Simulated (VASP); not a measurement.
# TaVN2 (P4/mmm) in VASP: notebook

The runs below take TaVN2 through single point, with LDA.

Everything below comes from runs of VASP 6.6.1. Logs are shortened: lines on timing, memory, paths and dates and some standing lists are left out, and cuts for length are marked.

## (1) The cell of the first run

It takes space group P4/mmm (No. 123, tetragonal). Conventional cell: a = 2.988 Å, b = 2.988 Å, c = 4.208 Å, α = 90.00°, β = 90.00°, γ = 90.00°. Ta (site symmetry 4/mmm) has 6 N at 2.10 to 2.11 Å within 2.8 Å. Within 2.8 Å of V (site symmetry 4/mmm) lie 6 N at 2.10 to 2.11 Å. N (site symmetry 4/mmm) has 2 V at 2.10 Å and 4 Ta at 2.11 Å within 2.8 Å. N (site symmetry 4/mmm) has 2 Ta at 2.10 Å and 4 V at 2.11 Å within 2.8 Å.

## (2) Single point, LDA, collinear spin, ferromagnetic start

File INCAR:

```
SYSTEM = TaVN2
PREC     = Accurate       ! precision mode
ENCUT    = 700            ! plane-wave cutoff, eV
EDIFF    = 1E-6           ! SCF threshold, eV
ISMEAR   = -1             ! smearing method
SIGMA    = 0.05           ! smearing width, eV
LREAL    = .FALSE.        ! projectors in reciprocal space
LASPH    = .TRUE.         ! aspherical terms in the spheres
NELM     = 200            ! most SCF steps
ALGO     = Normal         ! electronic algorithm
ISIF     = 2              ! what is computed and relaxed
LWAVE    = .FALSE.        ! write WAVECAR
LCHARG   = .FALSE.        ! write CHGCAR
ISPIN    = 2              ! spin polarisation
MAGMOM   = 0 2 0 0        ! initial moments
LORBIT   = 11             ! projections on sites
LMAXMIX  = 4              ! l up to which the mixer works
NBANDS   = 30             ! bands
GGA_COMPAT= .FALSE.
```

File KPOINTS:

```
Automatic mesh
0
G
  9 9 6
  0 0 0
```

File POSCAR:

```
TaVN2
1.0
    2.9876073466      0.0000000000      0.0000000000
    0.0000000000      2.9876073466      0.0000000000
    0.0000000000      0.0000000000      4.2083626574
Ta V N
1 1 2
Direct
    0.0000000000      0.0000000000      0.0000000000
    0.5000000000      0.5000000000      0.5000000000
    0.5000000000      0.5000000000      0.0000000000
    0.0000000000      0.0000000000      0.5000000000
```

Potentials or basis: VASP PAW LDA potentials, release 64 (Ta_sv_GW, V_sv, N).

On the command line:

```sh
> cat potpaw_LDA.64/Ta_sv_GW/POTCAR potpaw_LDA.64/V_sv/POTCAR potpaw_LDA.64/N/POTCAR > POTCAR
> mpirun -np 1 vasp_std > vasp.out
```

OUTCAR:

```text
SYSTEM = TaVN2
   PREC = Accurate
   ENCUT = 700
   EDIFF = 1E-6
   ISMEAR = -1
   LREAL = .FALSE.
   LASPH = .TRUE.
   NELM = 200
   ISIF = 2
   ISPIN = 2
   LORBIT = 11

 ion  position               nearest neighbor table
   1  0.000  0.000  0.000-   4 2.10   4 2.10   3 2.11   3 2.11   3 2.11   3 2.11   2 2.98   2 2.98
                             2 2.98   2 2.98   2 2.98   2 2.98   2 2.98   2 2.98
   2  0.500  0.500  0.500-   3 2.10   3 2.10   4 2.11   4 2.11   4 2.11   4 2.11   1 2.98   1 2.98
                             1 2.98   1 2.98   1 2.98   1 2.98   1 2.98   1 2.98
   3  0.500  0.500  0.000-   2 2.10   2 2.10   1 2.11   1 2.11   1 2.11   1 2.11
   4  0.000  0.000  0.500-   1 2.10   1 2.10   2 2.11   2 2.11   2 2.11   2 2.11

  LATTYP: Found a simple tetragonal cell.
 ALAT       =     2.9876073466
 C/A-ratio  =     1.4086063425

  Lattice vectors:

 A1 = (   2.9876073466,   0.0000000000,   0.0000000000)
 A2 = (   0.0000000000,   2.9876073466,   0.0000000000)
 A3 = (   0.0000000000,   0.0000000000,   4.2083626574)

Analysis of symmetry for initial positions (statically):
=====================================================================
 Subroutine PRICEL returns:
 Original cell was already a primitive cell.

 Routine SETGRP: Setting up the symmetry group for a
 simple tetragonal supercell.

 Subroutine GETGRP returns: Found 16 space group operations
 (whereof 16 operations were pure point group operations)
 out of a pool of 16 trial point group operations.

The static configuration has the point symmetry D_4h.

Analysis of symmetry for dynamics (positions and initial velocities):
=====================================================================
 Subroutine PRICEL returns:
 Original cell was already a primitive cell.

 Routine SETGRP: Setting up the symmetry group for a
 simple tetragonal supercell.

 Subroutine GETGRP returns: Found 16 space group operations
 (whereof 16 operations were pure point group operations)
 out of a pool of 16 trial point group operations.

The dynamic configuration has the point symmetry D_4h.

Analysis of structural, dynamic, and magnetic symmetry:
=====================================================================
 Subroutine PRICEL returns:
 Original cell was already a primitive cell.

 Routine SETGRP: Setting up the symmetry group for a
 simple tetragonal supercell.

 Subroutine GETGRP returns: Found 16 space group operations
 (whereof 16 operations were pure point group operations)
 out of a pool of 16 trial point group operations.

The overall configuration has the point symmetry D_4h.

 Subroutine INISYM returns: Found 16 space group operations
 (whereof 16 operations are pure point group operations),
 and found     1 'primitive' translations

----------------------------------------------------------------------------------------

                                     Primitive cell

  volume of cell :      37.5630

  direct lattice vectors                    reciprocal lattice vectors
     2.987607347  0.000000000  0.000000000     0.334716006  0.000000000  0.000000000
     0.000000000  2.987607347  0.000000000     0.000000000  0.334716006  0.000000000
     0.000000000  0.000000000  4.208362657     0.000000000  0.000000000  0.237622107

  length of vectors
     2.987607347  2.987607347  4.208362657     0.334716006  0.334716006  0.237622107

  position of ions in fractional coordinates (direct lattice)
     0.000000000  0.000000000  0.000000000
     0.500000000  0.500000000  0.500000000
     0.500000000  0.500000000  0.000000000
     0.000000000  0.000000000  0.500000000

  ion indices of the primitive-cell ions
   primitive index   ion index
                 1           1
                 2           2
                 3           3
                 4           4

----------------------------------------------------------------------------------------

 KPOINTS: Automatic mesh

Automatic generation of k-mesh.
 Grid dimensions read from file:
 generate k-points for:    9    9    6

 Generating k-lattice:

  Cartesian coordinates                     Fractional coordinates (reciprocal lattice)
     0.037190667  0.000000000  0.000000000     0.111111111  0.000000000  0.000000000
     0.000000000  0.037190667  0.000000000     0.000000000  0.111111111  0.000000000
     0.000000000  0.000000000  0.039603684     0.000000000  0.000000000  0.166666667

  Length of vectors
     0.037190667  0.037190667  0.039603684

  Shift w.r.t. Gamma in fractional coordinates (k-lattice)
     0.000000000  0.000000000  0.000000000

 Subroutine IBZKPT returns following result:
 ===========================================

 Found     60 irreducible k-points:

 Following reciprocal coordinates:
            Coordinates               Weight
  0.000000  0.000000  0.000000      1.000000
  0.111111  0.000000  0.000000      4.000000
  0.222222  0.000000  0.000000      4.000000
  0.333333  0.000000  0.000000      4.000000
  0.444444  0.000000  0.000000      4.000000
  0.111111  0.111111  0.000000      4.000000
[... 16 lines left out ...]
  0.333333  0.111111  0.166667     16.000000
  0.444444  0.111111  0.166667     16.000000
 [... further k-points ...]
   k-points           NKPTS =     60   k-points in BZ     NKDIM =     60   number of bands    NBANDS=     30
   number of dos      NEDOS =    301   number of ions     NIONS =      4
   total plane-waves  NPLWV =  28224
   dimension x,y,z NGX =    28 NGY =   28 NGZ =   36
   dimension x,y,z NGXF=    56 NGYF=   56 NGZF=   72
   ions per type =               1   1   2
   NGX,Y,Z   is equivalent  to a cutoff of  15.58, 15.58, 14.22 a.u.
   NGXF,Y,Z  is equivalent  to a cutoff of  31.16, 31.16, 28.44 a.u.
 SYSTEM =  TaVN2
   PREC   = accura    normal or accurate (medium, high low for compatibility)
   ISTART =      0    job   : 0-new  1-cont  2-samecut
   ICHARG =      2    charge: 1-file 2-atom 10-const
   ISPIN  =      2    spin polarized calculation?
   LNONCOLLINEAR =      F non collinear calculations
   LSORBIT =      F    spin-orbit coupling
   LASPH  =      T    aspherical Exc in radial PAW
   ENCUT  =  700.0 eV  51.45 Ry    7.17 a.u.   6.45  6.45  9.08*2*pi/ulx,y,z
   NELM   =    200;   NELMIN=  2; NELMDL= -5     # of ELM steps
   EDIFF  = 0.1E-05   stopping-criterion for ELM
   LREAL  =      F    real-space projection
   EDIFFG = 0.1E-04   stopping-criterion for IOM
   NSW    =      0    number of steps for IOM
   IBRION =     -1    ionic relax: 0-MD 1-quasi-New 2-CG
   NFREE  =      0    steps in history (QN), initial steepest desc. (CG)
   ISIF   =      2    stress and relaxation
   ISYM   =      2    0-nonsym 1-usesym 2-fastsym
   POTIM  = 0.5000    time-step for ionic-motion
   TEBEG  =    0.0;   TEEND  =   0.0 temperature during run
   PSTRESS=    0.0 pullay stress
   NELECT =      36.0000    total number of electrons
   NUPDOWN=      -1.0000    fix difference up-down
   EMIN   =  10.00;   EMAX   =-10.00  energy-range for DOS
   EFERMI =   0.00;   METHOD = LEGACY
   ISMEAR =    -1;   SIGMA  =   0.05  broadening in eV -4-tet -1-fermi 0-gaus
   EFERMI_NEDOS =   21; number of points for ismear=-14 and -15
   IALGO  =     38    algorithm
   IMIX   =      4    mixing-type and parameters
     AMIX     =   0.40;   BMIX     =  1.00
     AMIX_MAG =   1.60;   BMIX_MAG =  1.00
  volume/ion in A,a.u.               =       9.39        63.37
  Fermi-wavevector in a.u.,A,eV,Ry     =   1.614070  3.050149 35.446180  2.605221
  Thomas-Fermi vector in A             =   2.709038
   LORBIT       =     11    0 simple, 1 ext, 2 COOP (PROOUT), +10 PAW based schemes
   GGA     = CA    functional components
   LHFCALC =     F    Hartree Fock is set to
   AEXX    =    0.0000 exact exchange contribution
   IVDW    =     0    specifies the selected vdW correction
   LEPSILON=     F    determine dielectric tensor
   LRPA    =     F    only Hartree local field effects (RPA)
 spin polarized calculation
  energy-cutoff  :      700.00
  volume of cell :       37.56
 maximum number of plane-waves:      1634
 NGX is ok and might be reduce to    28

 number of electron      36.0000000 magnetization       0.0022324

 Free energy of the ion-electron system (eV)
  ---------------------------------------------------
  ext. energy  EPLUGINS =         0.00000000
  ---------------------------------------------------
  free energy    TOTEN  =       -48.22238626 eV

  energy without entropy =      -48.19977223  energy(sigma->0) =      -48.21107925

 E-fermi :  13.0615     XC(G=0): -14.1821

 val. band max:       13.0606505796   @ k =   0.3333   0.0000   0.0000
 cond. band min:      13.0615776090   @ k =   0.3333   0.0000   0.0000
 fundamental gap:      0.0009270294
 Fermi energy:        13.0614719276

 spin component 1

 k-point     1 :       0.0000    0.0000    0.0000
  band No.  band energies     occupation
      1     -55.7704      1.00000
      2     -51.2960      1.00000
      3     -25.6611      1.00000
      4     -25.5405      1.00000
      5     -25.5405      1.00000
      6     -22.6293      1.00000
[... 781 lines left out ...]
     29      24.9013      0.00000
     30      25.4188      0.00000

 [... further k-points ...]

 spin component 2

 k-point     1 :       0.0000    0.0000    0.0000
  band No.  band energies     occupation
      1     -55.7704      1.00000
      2     -51.2940      1.00000
      3     -25.6590      1.00000
      4     -25.5386      1.00000
      5     -25.5386      1.00000
      6     -22.6294      1.00000
[... 781 lines left out ...]
     29      24.9017      0.00000
     30      25.4193      0.00000

 [... further k-points ...]
[... 5 lines left out ...]
  --------------------------------------------------------------------------------------
  -------------------------------------------------------------------------------------
  Total        0.6279322      0.6279322      0.0258937      0.0000000     -0.0000000      0.0000000
  in kB       26.7832401     26.7832401      1.1044468      0.0000000     -0.0000000      0.0000000
  external PRESSURE =      18.2236423 kB  Pullay stress =       0.0000000 kB

 VOLUME and BASIS-vectors are now :
 -----------------------------------------------------------------------------
  energy-cutoff  :      700.00
  volume of cell :       37.56
      direct lattice vectors                 reciprocal lattice vectors
     2.987607347  0.000000000  0.000000000     0.334716006  0.000000000  0.000000000
     0.000000000  2.987607347  0.000000000     0.000000000  0.334716006  0.000000000
     0.000000000  0.000000000  4.208362657     0.000000000  0.000000000  0.237622107

 POSITION                                       TOTAL-FORCE (eV/Angst)
 -----------------------------------------------------------------------------------
      0.00000      0.00000      0.00000         0.000000      0.000000      0.000000
      1.49380      1.49380      2.10418         0.000000      0.000000      0.000000
      1.49380      1.49380      0.00000         0.000000      0.000000      0.000000
      0.00000      0.00000      2.10418         0.000000      0.000000      0.000000
 -----------------------------------------------------------------------------------
    total drift:                                0.000000      0.000000      0.000000

  FREE ENERGIE OF THE ION-ELECTRON SYSTEM (eV)
  ---------------------------------------------------
  free  energy   TOTEN  =       -48.2223862633 eV

  energy  without entropy=      -48.1997722348  energy(sigma->0) =      -48.21107925

 total charge

# of ion       s       p       d       f       tot
--------------------------------------------------
    1        3.121   6.075   2.466   0.180  11.842
    2        2.219   6.241   3.233   0.000  11.694
    3        1.223   2.553   0.000   0.000   3.776
    4        1.222   2.500   0.000   0.000   3.722
--------------------------------------------------
tot          7.785  17.370   5.699   0.180  31.034

 magnetization (x)

# of ion       s       p       d       f       tot
--------------------------------------------------
    1        0.000  -0.000  -0.000   0.000  -0.000
    2        0.000   0.000   0.002   0.000   0.002
    3        0.000   0.000   0.000   0.000   0.000
    4       -0.000  -0.000   0.000   0.000  -0.000
--------------------------------------------------
tot          0.000   0.000   0.002   0.000   0.002
```

Wall time 3.4 min (1 thread of AMD EPYC 7R13 (Zen 3), shared host); peak memory 0.27 GiB.

Results:

```
Free energy                                           : -48.2224 eV
Pressure                                              : 1.8 GPa
Band gap on the k mesh                                : zero (filled and empty bands overlap)
Net moment                                            : 0.00 μB per cell
Valence electrons inside the program's atomic spheres : Ta 11.84; V 11.69; N 3.78, 3.72
```

Stress tensor (GPa, compression positive):
```
2.68 0.00 0.00
0.00 2.68 0.00
0.00 0.00 0.11
```

Levels at points of the mesh, in eV from the Fermi level:
Spin up:
```tsv
k point	band 14	band 15	band 16	band 17	band 18	band 19	band 20	band 21	band 22	band 23
(0.00, 0.00, 0.00)	-4.13	-2.97	-2.97	-2.93	-1.69	-1.69	-1.62	-0.31	-0.21	1.86
(0.00, 0.00, 0.50)	-4.33	-4.30	-4.30	-4.28	-2.73	-0.04	0.67	0.67	1.50	2.28
```
Spin down:
```
           k point  band 14  band 15  band 16  band 17  band 18  band 19  band 20  band 21  band 22  band 23
(0.00, 0.00, 0.00)    -4.13    -2.97    -2.97    -2.93    -1.69    -1.69    -1.62    -0.31    -0.21     1.86
(0.00, 0.00, 0.50)    -4.33    -4.30    -4.30    -4.28    -2.73    -0.04     0.67     0.67     1.50     2.28
```

Caveat: the moments typed at the start vanished in this run; spin-orbit coupling is left out, which moves the levels of the heavy elements.

## (3) Single point, LDA, collinear spin, ferromagnetic start

This run uses another cell than the first one, of 9.99 Å³/atom.

File INCAR:

```
SYSTEM = TaVN2
ALGO = Normal
EDIFF = 1E-7
ENCUT = 520
GGA = CA
ISIF = 2
ISMEAR = -1
ISPIN = 2
LASPH = .TRUE.
LCHARG = .FALSE.
LMAXMIX = 4
LORBIT = 11
LREAL = .FALSE.
LWAVE = .FALSE.
MAGMOM = 0 2 0 0
NBANDS = 29
NELM = 150
PREC = Accurate
SIGMA = 0.05
```

File KPOINTS:

```
k-points
0
G
  9 9 6
  0 0 0
```

File POSCAR:

```
TaVN2
1.0
    3.0498670000      0.0000000000      0.0000000000
    0.0000000000      3.0498670000      0.0000000000
    0.0000000000      0.0000000000      4.2960620000
Ta V N
1 1 2
Direct
    0.0000000000      0.0000000000      0.0000000000
    0.5000000000      0.5000000000      0.5000000000
    0.5000000000      0.5000000000      0.0000000000
    0.0000000000      0.0000000000      0.5000000000
```

Potentials or basis: VASP PAW LDA potentials, release 64 (Ta_pv, V_sv, N).

On the command line:

```sh
> cat potpaw_LDA.64/Ta_pv/POTCAR potpaw_LDA.64/V_sv/POTCAR potpaw_LDA.64/N/POTCAR > POTCAR
> mpirun -np 1 vasp_std > vasp.out
```

Wall time 1.7 min (1 thread of Intel Xeon Platinum 8488C (Sapphire Rapids), shared host); peak memory 0.22 GiB.

The run converged. Its results:

* Free energy: -45.5685 eV
* Pressure: -18.0 GPa
* Band gap on the k mesh: zero (filled and empty bands overlap)
* Net moment: 0.00 μB per cell
* Valence electrons inside the program's atomic spheres: Ta 8.97; V 11.57; N 3.73, 3.69

Stress tensor (GPa, compression positive):
```
-17.10   0.00   0.00
  0.00 -17.10   0.00
  0.00   0.00 -19.71
```

Levels at points of the mesh, in eV from the Fermi level:
Spin up:
| k point | band 14 | band 15 | band 16 | band 17 | band 18 | band 19 | band 20 | band 21 |
| --- | --- | --- | --- | --- | --- | --- | --- | --- |
| (0.00, 0.00, 0.00) | -2.82 | -2.82 | -2.81 | -1.55 | -1.55 | -1.48 | -0.29 | -0.20 |
| (0.00, 0.00, 0.50) | -4.07 | -4.07 | -3.97 | -2.47 | -0.04 | 0.61 | 0.61 | 1.34 |
Spin down:
```
           k point  band 14  band 15  band 16  band 17  band 18  band 19  band 20  band 21
(0.00, 0.00, 0.00)    -2.82    -2.82    -2.81    -1.55    -1.55    -1.48    -0.29    -0.20
(0.00, 0.00, 0.50)    -4.07    -4.07    -3.97    -2.47    -0.04     0.61     0.61     1.34
```

Caveat: the cell stands under tension; the moments typed at the start vanished in this run; spin-orbit coupling is left out, which moves the levels of the heavy elements. With open d or f shells a metallic result of LDA can be an artefact of self-interaction; +U or a hybrid may open a gap.

The gap in the log of VASP goes by the Fermi energy; the results here count the filled bands.